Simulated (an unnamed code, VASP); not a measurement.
**SrTiO3: VASP beside the unnamed code**

Contents of POSCAR:

```
SrTiO3
1.0
    3.9068515009      0.0000000000      0.0000000000
    0.0000000000      3.9068515009      0.0000000000
    0.0000000000      0.0000000000      3.9068515009
Sr Ti O
1 1 3
Direct
    0.0000000000      0.0000000000      0.0000000000
    0.5000000000      0.5000000000      0.5000000000
    0.5000000000      0.0000000000      0.5000000000
    0.5000000000      0.5000000000      0.0000000000
    0.0000000000      0.5000000000      0.5000000000
```

INCAR.step1

```
ALGO = Normal
EDIFF = 1E-5
ENCUT = 520
GGA = PE
ISIF = 2
ISMEAR = 0
LASPH = True
LCHARG = False
LREAL = False
LWAVE = True
NBANDS = 28
NELM = 60
PREC = Accurate
SIGMA = 0.01
```

File INCAR.step2:

```
AEXX = 0.25
ALGO = Normal
EDIFF = 1E-7
ENCUT = 520
GGA = PE
ISIF = 2
ISMEAR = 0
ISTART = 1
LASPH = True
LCHARG = False
LHFCALC = True
LREAL = False
LWAVE = False
NBANDS = 28
NELM = 60
PREC = Accurate
PRECFOCK = Fast
SIGMA = 0.01
```

The input KPOINTS:

```
k-points
0
Gamma
  4 4 4
```

Input for the unnamed code:

```yaml
crystal:
  lattice:
    - [3.9068515009, 0.0, 0.0]
    - [0.0, 3.9068515009, 0.0]
    - [0.0, 0.0, 3.9068515009]
  atoms:
    - { symbol: Sr, position: [0.0, 0.0, 0.0] }
    - { symbol: Ti, position: [0.5, 0.5, 0.5] }
    - { symbol: O, position: [0.5, 0.0, 0.5] }
    - { symbol: O, position: [0.5, 0.5, 0.0] }
    - { symbol: O, position: [0.0, 0.5, 0.5] }
kpoints:
  mp_grid: { grid: [4, 4, 4] }
  band_path:
    path: [[0.0, 0.0, 0.0], [0.0, 0.5, 0.0], [0.5, 0.5, 0.0], [0.5, 0.5, 0.5]]
    npoints: 1
hamiltonian:
  xc: pbe0
scf:
  occupations: { method: fixed }
  n_extra_bands: 5
output:
  forces: true
  stress: true
  eigenvalues: true
```

Alike in both runs: task single point; functional PBE0; k mesh 4 × 4 × 4; no spin polarisation.

```csv
,VASP,unnamed code
version,VASP 6.6.1,unnamed code
potentials or method,"VASP PAW PBE potentials, release 64 (Sr_sv, Ti_sv, O)","plane waves, PAW"
plane-wave cutoff (eV),520,420
occupations,"gaussian, width 0.01 eV",fixed
valence electrons in the cell,40,40
```

```csv
,VASP,unnamed code,unnamed code less VASP
gap on the k mesh at the Fermi level (eV),4.05,4.07,+0.016
pressure (GPa),-1.3,-1.9,-0.59
```

The unnamed code's warnings: stress exchange threshold loose, stress scf threshold loose.

How long it took:

- unnamed code: 18 s of wall time on 4 threads of an Arm Neoverse V1, started by `dft run input.yaml --threads 4 --pin off --max-ram 5529MiB --backend cpu --events-out ev --progress --plain --runs-dir out`.

Each run was timed once on a host shared with other jobs, which can slow it. A run may also have computed things that aren't shown. The unnamed code was a development build. These times show the scale of the cost.
